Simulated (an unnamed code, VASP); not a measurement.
One calculation of CdS, two programs

Contents of INCAR:

```
SYSTEM = CdS
ALGO = Normal
EDIFF = 1E-7
EDIFFG = -0.002
ENCUT = 630
GGA_COMPAT = .False.
IBRION = 2
ISIF = 3
ISMEAR = 0
LASPH = .True.
LCHARG = .False.
LREAL = .False.
LWAVE = .False.
NELM = 120
NELMIN = 4
NSW = 100
PREC = Accurate
SIGMA = 0.02
```

KPOINTS

```
k-points
0
Gamma
  6 6 4
  0 0 0
```

Contents of POSCAR:

```
CdS
1.0
    4.1688381000      0.0000000000      0.0000000000
   -2.0844190500      3.6103197000      0.0000000000
    0.0000000000      0.0000000000      6.7796174100
Cd S
2 2
Direct
    0.6666666700      0.3333333300      0.5002243700
    0.3333333300      0.6666666700      0.0002243700
    0.6666666700      0.3333333300      0.8767756300
    0.3333333300      0.6666666700      0.3767756300
```

Input for the unnamed code:

```yaml
crystal:
  lattice:
    - [4.1688381, 0.0, 0.0]
    - [-2.08441905, 3.6103197, 0.0]
    - [0.0, 0.0, 6.77961741]
  atoms:
    - { symbol: Cd, position: [0.66666667, 0.33333333, 0.50022437] }
    - { symbol: Cd, position: [0.33333333, 0.66666667, 0.00022437] }
    - { symbol: S, position: [0.66666667, 0.33333333, 0.87677563] }
    - { symbol: S, position: [0.33333333, 0.66666667, 0.37677563] }
basis:
  ecutwfc: 420
kpoints:
  mp_grid: { grid: [6, 6, 4] }
hamiltonian:
  xc: lda
  pseudopotentials: { kind: paw, paw: { folder: soft_1 } }
scf:
  occupations: { method: gaussian, width: 0.02 }
output:
  forces: true
  stress: true
  eigenvalues: true
  write_density: true
  write_potential: true
  elf: true
  volumetric_format: npy
relax:
  adjacent_minimum: "off"
  f_tol: 0.002
  max_steps: 80
  cell: { stress_tol: 0.02 }
```

Alike in both runs: task relaxation of cell and atoms; functional LDA; k mesh 6 × 6 × 4; occupations gaussian, width 0.02 eV; no spin polarisation.

|  | VASP | unnamed code |
| --- | --- | --- |
| version | VASP 6.6.1 | unnamed code |
| potentials or method | VASP PAW LDA potentials, release 64 (Cd_sv_GW, S) | scalar-relativistic, plane waves, PAW |
| plane-wave cutoff (eV) | 630 | 420 |
| valence electrons in the cell | 52 | 52 |

The unnamed code gave:

| Item | Value |
| --- | --- |
| gap on the k mesh at the Fermi level, each at its own relaxed structure (eV) | 1.03 |
| relaxed volume (Å³/atom) | 23.86 |
| relaxed length of the cell vector where the two differ most in proportion (Å) | 4.074 |

Q: Estimate VASP's values.

A: gap on the k mesh at the Fermi level, each at its own relaxed structure (eV): 1.05; relaxed volume (Å³/atom): 23.89; relaxed length of the cell vector where the two differ most in proportion (Å): 4.077.

The unnamed code warns that its potentials were made for another functional, while VASP's fit it. LDA's correlation is that of Perdew and Zunger in VASP and of Perdew and Wang (1992) in the unnamed code.

Run times:

- unnamed code: 4.4 s of wall time on 8 threads of an Intel Xeon 6975P-C (Granite Rapids), started by `dft run input.yaml --threads 8 --pin off --max-ram 22528MiB --backend cpu --events-out ev --progress --plain --runs-dir out`.

Each time is that of a single run on a host shared with other jobs, which can slow it. The unnamed code's time covers its whole relaxation, of 6 steps. The unnamed code was a development build.
